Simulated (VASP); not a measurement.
# EuSb: single point with PBE

EuSb:

```
CELL_PARAMETERS angstrom
4.21608 0.00000 0.00000
-2.10804 3.65124 0.00000
0.00000 0.00000 4.40627
ATOMIC_POSITIONS crystal
Eu 0.00000 0.00000 0.00000
Sb 0.66667 0.33333 0.50000
```

- Program: VASP 6.6.1
- Task: single point
- Functional: PBE
- Potentials or basis: VASP PAW PBE potentials, release 64 (Eu, Sb)
- Cutoff: 520 eV
- k mesh: 10 × 10 × 8
- Occupations: gaussian, width 0.05 eV
- Spin: collinear spin, ferromagnetic start
- Starting moments: [7.36, 0.0] μB
- Dipole correction: no
- Further INCAR settings: ALGO = Normal; EDIFF = 1e-07; NBANDS = 22

```
Pressure                                              : -0.1 GPa
Net moment                                            : 6.70 μB per cell
Site moments                                          : Eu +6.49; Sb -0.06 μB
Valence electrons inside the program's atomic spheres : Eu 14.70; Sb 2.48
```

Stress tensor (GPa, compression positive):
```
-0.11  0.00  0.00
 0.00 -0.11  0.00
 0.00  0.00 -0.19
```

Levels at points of the mesh, in eV from the Fermi level:
Spin up:
```tsv
k point	band 10	band 11	band 12	band 13	band 14	band 15	band 16	band 17	band 18	band 19
(0.00, 0.00, 0.00)	-0.31	-0.31	-0.22	0.01	0.20	0.20	0.41	3.34	3.75	3.75
(0.50, 0.00, 0.00)	-0.32	-0.27	-0.27	-0.27	-0.14	0.53	0.68	3.25	4.30	4.66
(0.00, 0.00, 0.50)	-0.35	-0.26	-0.26	-0.22	0.85	0.85	2.12	2.12	3.53	4.09
(0.50, 0.00, 0.50)	-0.31	-0.31	-0.27	-0.26	-0.25	-0.22	0.96	4.12	4.30	4.66
```
Spin down:
| k point | band 6 | band 7 | band 8 | band 9 | band 10 | band 11 |
| --- | --- | --- | --- | --- | --- | --- |
| (0.00, 0.00, 0.00) | -0.03 | 0.29 | 0.29 | 0.57 | 3.23 | 4.09 |
| (0.50, 0.00, 0.00) | -3.09 | -0.71 | 0.28 | 1.07 | 3.88 | 4.01 |
| (0.00, 0.00, 0.50) | -3.59 | 0.69 | 0.69 | 2.87 | 2.87 | 3.86 |
| (0.50, 0.00, 0.50) | -2.11 | -2.06 | -0.57 | 1.52 | 3.75 | 4.27 |

Run time: 3.7 min on 1 thread of Intel(R) Xeon(R) Platinum 8488C (Sapphire Rapids) (shared host), peak memory 0.35 GiB.

Caveat: spin-orbit coupling is left out, which moves the levels of the heavy elements; a cell with one magnetic atom can't hold antiferromagnetic order, which such compounds often take; without U or exact exchange the f levels are misplaced, which can close gaps and shift moments and volumes. The state reached can hang on the start; a lower one may exist.
